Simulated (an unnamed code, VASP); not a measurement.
# Two plane-wave programs on Cr

```xyz
1
Lattice="-1.4241 1.4241 1.4241 1.4241 -1.4241 1.4241 1.4241 1.4241 -1.4241" Properties=species:S:1:pos:R:3 pbc="T T T"
Cr    0.0000    0.0000    0.0000
```

Alike in both runs: task single point; functional PBE; k mesh 22 × 22 × 22; occupations gaussian, width 0.05 eV; collinear spin.

|  | VASP | unnamed code |
| --- | --- | --- |
| version | VASP 6.6.1 | unnamed code |
| potentials or method | VASP PAW PBE potentials, release 64 (Cr_pv) | scalar-relativistic, plane waves, PAW |
| plane-wave cutoff (eV) | 520 | 420 |
| valence electrons in the cell | 12 | 14 |

The unnamed code gave:

| Item | Value |
| --- | --- |
| gap on the k mesh at the Fermi level (eV) | none |
| pressure (GPa) | 0.0 |
| net moment per atom (μB) | 0.00 |

Task: Which values does VASP return?

Result: gap on the k mesh at the Fermi level (eV): none; pressure (GPa): -0.5; net moment per atom (μB): 0.00.

A gap of «none» marks a metal or a gap that the smearing closes. VASP's potentials hold 12 valence electrons a cell and the unnamed code's 14, so a difference there can come from the potentials and not from the codes. The unnamed code's warnings: seeded moment not kept.

Run times:

- unnamed code: 14 s of wall time on 1 thread of an Arm Neoverse N1, started by `dft run input.yaml --threads 1 --pin off --max-ram 2560MiB --backend cpu --events-out ev --progress --plain --runs-dir out`.

Each time is that of a single run on a host shared with other jobs, which can slow it. A time includes anything else that the run computed. The unnamed code was a development build.
